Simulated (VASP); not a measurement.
# Nb2SiO (P6/mmm) in VASP: notebook

Runs on Nb2SiO. Level: PBE. Tasks: relaxation of cell and atoms, single point.

Program: VASP 6.6.1. These are calculated values, not measurements. Logs are shortened: lines on timing, memory, paths and dates and some standing lists are left out, and cuts for length are marked.

**1. The cell of the first run**

The structure is hexagonal, space group P6/mmm (No. 191). The conventional cell has a = 4.042 Å, b = 4.042 Å, c = 4.915 Å, α = 90.00°, β = 90.00°, γ = 120.00°. Nb (site symmetry -6m2) has 3 O at 2.33 Å and 3 Nb at 2.33 Å within 3.1 Å. Si (site symmetry 6/mmm) has 2 O at 2.46 Å within 3.2 Å. Within 3.1 Å of O (site symmetry 6/mmm) lie 6 Nb at 2.33 Å and 2 Si at 2.46 Å.

The cell was generated, and may not be a known phase.

**2. Relaxation of cell and atoms, PBE**

INCAR reads:

```
SYSTEM = Nb2SiO
ALGO = Normal
EDIFF = 1E-7
EDIFFG = -0.08
ENCUT = 600
GGA = PE
GGA_COMPAT = .FALSE.
IBRION = 2
ISIF = 3
ISMEAR = 0
LASPH = .TRUE.
LCHARG = .FALSE.
LREAL = .FALSE.
LWAVE = .FALSE.
NELM = 120
NELMIN = 4
NSW = 36
PREC = Accurate
SIGMA = 0.15
```

KPOINTS reads:

```
k-points
0
G
  4 4 3
  0 0 0
```

POSCAR reads:

```
Nb2SiO
1.0
    4.0418257600      0.0000000000      0.0000000000
   -2.0209128800      3.5003237900      0.0000000000
    0.0000000000      0.0000000000      4.9149728000
Nb Si O
2 1 1
Direct
    0.3333333300      0.6666666700      0.0000000000
    0.6666666700      0.3333333300      0.0000000000
    0.0000000000      0.0000000000      0.5000000000
    0.0000000000      0.0000000000      0.0000000000
```

Potentials or basis: VASP PAW PBE potentials, release 64 (Nb_sv, Si, O).

Launch:

```sh
cat potpaw_PBE.64/Nb_sv/POTCAR potpaw_PBE.64/Si/POTCAR potpaw_PBE.64/O/POTCAR > POTCAR
mpirun -np 1 vasp_std > vasp.out
```

OUTCAR:

```text
SYSTEM = Nb2SiO
   EDIFF = 1E-7
   EDIFFG = -0.08
   ENCUT = 600
   GGA = PE
   IBRION = 2
   ISIF = 3
   ISMEAR = 0
   LASPH = .TRUE.
   LREAL = .FALSE.
   NELM = 120
   NELMIN = 4
   NSW = 36
   PREC = Accurate

 ion  position               nearest neighbor table
   1  0.333  0.667  0.000-   4 2.33   2 2.33   2 2.33   4 2.33   4 2.33   2 2.33
   2  0.667  0.333  0.000-   4 2.33   1 2.33   1 2.33   4 2.33   4 2.33   1 2.33
   3  0.000  0.000  0.500-   4 2.46   4 2.46
   4  0.000  0.000  0.000-   1 2.33   2 2.33   2 2.33   1 2.33   2 2.33   1 2.33   3 2.46   3 2.46

  LATTYP: Found a hexagonal cell.
 ALAT       =     4.0418257600
 C/A-ratio  =     1.2160278775

  Lattice vectors:

 A1 = (   4.0418257600,   0.0000000000,   0.0000000000)
 A2 = (  -2.0209128800,   3.5003237900,   0.0000000000)
 A3 = (   0.0000000000,   0.0000000000,   4.9149728000)

Analysis of symmetry for initial positions (statically):
=====================================================================
 Subroutine PRICEL returns:
 Original cell was already a primitive cell.

 Routine SETGRP: Setting up the symmetry group for a
 hexagonal supercell.

 Subroutine GETGRP returns: Found 24 space group operations
 (whereof 24 operations were pure point group operations)
 out of a pool of 24 trial point group operations.

The static configuration has the point symmetry D_6h.

Analysis of symmetry for dynamics (positions and initial velocities):
=====================================================================
 Subroutine PRICEL returns:
 Original cell was already a primitive cell.

 Routine SETGRP: Setting up the symmetry group for a
 hexagonal supercell.

 Subroutine GETGRP returns: Found 24 space group operations
 (whereof 24 operations were pure point group operations)
 out of a pool of 24 trial point group operations.

The dynamic configuration has the point symmetry D_6h.

 Subroutine INISYM returns: Found 24 space group operations
 (whereof 24 operations are pure point group operations),
 and found     1 'primitive' translations

----------------------------------------------------------------------------------------

                                     Primitive cell

  volume of cell :      69.5356

  direct lattice vectors                    reciprocal lattice vectors
     4.041825760  0.000000000  0.000000000     0.247412941  0.142843928  0.000000000
    -2.020912880  3.500323790  0.000000000     0.000000000  0.285687856  0.000000000
     0.000000000  0.000000000  4.914972800     0.000000000  0.000000000  0.203459926

  length of vectors
     4.041825760  4.041825764  4.914972800     0.285687857  0.285687856  0.203459926

  position of ions in fractional coordinates (direct lattice)
     0.333333330  0.666666670  0.000000000
     0.666666670  0.333333330  0.000000000
     0.000000000  0.000000000  0.500000000
     0.000000000  0.000000000  0.000000000

  ion indices of the primitive-cell ions
   primitive index   ion index
                 1           1
                 2           2
                 3           3
                 4           4

----------------------------------------------------------------------------------------

 KPOINTS: k-points

Automatic generation of k-mesh.
 Grid dimensions read from file:
 generate k-points for:    4    4    3

 Generating k-lattice:

  Cartesian coordinates                     Fractional coordinates (reciprocal lattice)
     0.061853235  0.035710982  0.000000000     0.250000000 -0.000000000  0.000000000
     0.000000000  0.071421964  0.000000000     0.000000000  0.250000000  0.000000000
     0.000000000  0.000000000  0.067819975     0.000000000  0.000000000  0.333333333

  Length of vectors
     0.071421964  0.071421964  0.067819975

  Shift w.r.t. Gamma in fractional coordinates (k-lattice)
     0.000000000  0.000000000  0.000000000

 Subroutine IBZKPT returns following result:
 ===========================================

 Found      8 irreducible k-points:

 Following reciprocal coordinates:
            Coordinates               Weight
  0.000000  0.000000  0.000000      1.000000
  0.250000 -0.000000  0.000000      6.000000
  0.500000 -0.000000  0.000000      3.000000
  0.250000  0.250000  0.000000      6.000000
  0.000000  0.000000  0.333333      2.000000
  0.250000 -0.000000  0.333333     12.000000
  0.500000 -0.000000  0.333333      6.000000
  0.250000  0.250000  0.333333     12.000000
   k-points           NKPTS =      8   k-points in BZ     NKDIM =      8   number of bands    NBANDS=     22
   number of dos      NEDOS =    301   number of ions     NIONS =      4
   total plane-waves  NPLWV =  40960
   dimension x,y,z NGX =    32 NGY =   32 NGZ =   40
   dimension x,y,z NGXF=    64 NGYF=   64 NGZF=   80
   ions per type =               2   1   1
   NGX,Y,Z   is equivalent  to a cutoff of  13.16, 13.16, 13.53 a.u.
   NGXF,Y,Z  is equivalent  to a cutoff of  26.32, 26.32, 27.06 a.u.
 SYSTEM =  Nb2SiO
   PREC   = accura    normal or accurate (medium, high low for compatibility)
   ISTART =      0    job   : 0-new  1-cont  2-samecut
   ICHARG =      2    charge: 1-file 2-atom 10-const
   ISPIN  =      1    spin polarized calculation?
   LNONCOLLINEAR =      F non collinear calculations
   LSORBIT =      F    spin-orbit coupling
   LASPH  =      T    aspherical Exc in radial PAW
   ENCUT  =  600.0 eV  44.10 Ry    6.64 a.u.   8.07  8.07  9.82*2*pi/ulx,y,z
   NELM   =    120;   NELMIN=  4; NELMDL= -5     # of ELM steps
   EDIFF  = 0.1E-06   stopping-criterion for ELM
   LREAL  =      F    real-space projection
   EDIFFG = -.8E-01   stopping-criterion for IOM
   NSW    =     36    number of steps for IOM
   IBRION =      2    ionic relax: 0-MD 1-quasi-New 2-CG
   NFREE  =      1    steps in history (QN), initial steepest desc. (CG)
   ISIF   =      3    stress and relaxation
   ISYM   =      2    0-nonsym 1-usesym 2-fastsym
   POTIM  = 0.5000    time-step for ionic-motion
   TEBEG  =    0.0;   TEEND  =   0.0 temperature during run
   PSTRESS=    0.0 pullay stress
   NELECT =      36.0000    total number of electrons
   NUPDOWN=      -1.0000    fix difference up-down
   EMIN   =  10.00;   EMAX   =-10.00  energy-range for DOS
   EFERMI =   0.00;   METHOD = LEGACY
   ISMEAR =     0;   SIGMA  =   0.15  broadening in eV -4-tet -1-fermi 0-gaus
   EFERMI_NEDOS =   21; number of points for ismear=-14 and -15
   IALGO  =     38    algorithm
   IMIX   =      4    mixing-type and parameters
     AMIX     =   0.40;   BMIX     =  1.00
     AMIX_MAG =   1.60;   BMIX_MAG =  1.00
  volume/ion in A,a.u.               =      17.38       117.31
  Fermi-wavevector in a.u.,A,eV,Ry     =   1.314539  2.484118 23.511028  1.728012
  Thomas-Fermi vector in A             =   2.444784
   LORBIT       =      0    0 simple, 1 ext, 2 COOP (PROOUT), +10 PAW based schemes
   GGA     = PE    functional components
   LHFCALC =     F    Hartree Fock is set to
   AEXX    =    0.0000 exact exchange contribution
   IVDW    =     0    specifies the selected vdW correction
   LEPSILON=     F    determine dielectric tensor
   LRPA    =     F    only Hartree local field effects (RPA)
 conjugate gradient relaxation of ions
 non-spin polarized calculation
 Gauss-broadening in eV      SIGMA  =   0.15
  energy-cutoff  :      600.00
  volume of cell :       69.54
 maximum number of plane-waves:      2330
   NGX = 17   NGY = 17   NGZ = 19

--------------------------------------- Ionic step        1  -------------------------------------------

 number of electron      35.9999999 magnetization

 Free energy of the ion-electron system (eV)
  ---------------------------------------------------
  ext. energy  EPLUGINS =         0.00000000
  ---------------------------------------------------
  free energy    TOTEN  =       -26.53903610 eV

  energy without entropy =      -26.47015771  energy(sigma->0) =      -26.50459690

------------------------ aborting loop because EDIFF is reached ----------------------------------------

  FORCE on cell =-STRESS in cart. coord.  units (eV):
  Direction    XX          YY          ZZ          XY          YZ          ZX
  --------------------------------------------------------------------------------------
  -------------------------------------------------------------------------------------
  Total        9.6482373      9.6482373     -4.1047248      0.0000000     -0.0000000      0.0000000
  in kB      222.3062302    222.3062307    -94.5774725      0.0000000     -0.0000000      0.0000000
  external PRESSURE =     116.6783295 kB  Pullay stress =       0.0000000 kB
[... 95 lines left out ...]
  FREE ENERGIE OF THE ION-ELECTRON SYSTEM (eV)
  ---------------------------------------------------
  free  energy   TOTEN  =       -27.2639871177 eV

  energy  without entropy=      -27.1883484968  energy(sigma->0) =      -27.22616781

[... ionic steps 4 to 10 ...]

--------------------------------------- Ionic step       11  -------------------------------------------

 number of electron      36.0000011 magnetization

 E-fermi :  10.0805     XC(G=0): -11.6032

 val. band max:        9.9884565754   @ k =   0.5000  -0.0000   0.0000
 cond. band min:      10.1203181202   @ k =   0.2500   0.2500   0.0000
 fundamental gap:      0.1318615448
 Fermi energy:        10.0804679534

 k-point     1 :       0.0000    0.0000    0.0000
  band No.  band energies     occupation
      1     -45.0182      2.00000
      2     -44.7537      2.00000
      3     -21.3754      2.00000
      4     -21.3754      2.00000
      5     -21.0826      2.00000
      6     -20.8607      2.00000
[... 262 lines left out ...]
  energy  without entropy=      -29.8102758241  energy(sigma->0) =      -29.82525935

--------------------------------------- Ionic step       13  -------------------------------------------

 number of electron      36.0000010 magnetization

 Free energy of the ion-electron system (eV)
  ---------------------------------------------------
  ext. energy  EPLUGINS =         0.00000000
  ---------------------------------------------------
  free energy    TOTEN  =       -29.87796310 eV

  energy without entropy =      -29.84831879  energy(sigma->0) =      -29.86314095

 E-fermi :   9.7926     XC(G=0): -11.5056

 val. band max:        9.6929202952   @ k =   0.5000  -0.0000   0.0000
 cond. band min:       9.8227249338   @ k =   0.2500   0.2500   0.0000
 fundamental gap:      0.1298046385
 Fermi energy:         9.7926222685

 k-point     1 :       0.0000    0.0000    0.0000
  band No.  band energies     occupation
      1     -45.2964      2.00000
      2     -45.0452      2.00000
      3     -21.6316      2.00000
      4     -21.6316      2.00000
      5     -21.3810      2.00000
      6     -21.1681      2.00000
[... 220 lines left out ...]
  FREE ENERGIE OF THE ION-ELECTRON SYSTEM (eV)
  ---------------------------------------------------
  free  energy   TOTEN  =       -29.8779631040 eV

  energy  without entropy=      -29.8483187925  energy(sigma->0) =      -29.86314095

 reached required accuracy - stopping structural energy minimisation
```

It took 3.3 min on 1 thread of Intel Xeon (Emerald Rapids), shared host; peak memory 0.21 GiB.

Results:

```yaml
Free_energy: -29.8780 eV
Relaxed_volume: 15.90 Å³/atom
Relaxed_cell: a = 4.741 Å, b = 4.741 Å, c = 3.268 Å, α = 90.00°, β = 90.00°, γ = 120.00°
Space_group_after_relaxing_to_0.1_Å: P6/mmm (No. 191)
Energy_gained_by_relaxing: 834.7 meV/atom
Ionic_steps: 13
Pressure_after_relaxing: 0.1 GPa
Band_gap_on_the_k_mesh: zero (bands 18 and 19 overlap by 0.49 eV)
```

Step by step:
```
step  energy change (eV)  largest force (eV/Å)  pressure (GPa)  volume (Å³)
   1              0.0000                0.0000           11.67        69.54
   2             -0.6396                0.0000          -13.20        82.37
   3             -0.7250                0.0000           -7.78        78.26
   4             -1.6897                0.0000           -8.31        72.55
   5              0.0309                0.0000           62.53        52.14
   6             -2.1254                0.0000           -7.60        69.72
   7             -3.2325                0.0000            2.49        61.38
   8             -3.0126                0.0000           18.06        57.66
   9             -3.2519                0.0000            5.07        60.52
  10             -3.2920                0.0000            2.58        63.41
  11             -3.3243                0.0000            3.38        62.35
  12             -3.3012                0.0000           -4.60        65.73
  13             -3.3389                0.0000            0.08        63.62
```

Final structure:
```cif
data_structure
_symmetry_space_group_name_H-M 'P 1'
_symmetry_Int_Tables_number 1
_cell_length_a 4.7414
_cell_length_b 4.7414
_cell_length_c 3.2675
_cell_angle_alpha 90.000
_cell_angle_beta 90.000
_cell_angle_gamma 120.000
_cell_volume 63.62
loop_
_atom_site_label
_atom_site_type_symbol
_atom_site_fract_x
_atom_site_fract_y
_atom_site_fract_z
_atom_site_occupancy
Nb1 Nb 0.33333 0.66667 0.00000 1
Nb2 Nb 0.66667 0.33333 0.00000 1
Si1 Si 0.00000 0.00000 0.50000 1
O1 O 0.00000 0.00000 0.00000 1
```

Caveat: the k points lie up to 0.64 Å⁻¹ apart in the final cell; a cell axis changed by over 15 % at a fixed basis, so the end point is rough.

(Part 1 of 2 ends here.)

The gap in the log of VASP goes by the Fermi energy; the results here count the filled bands.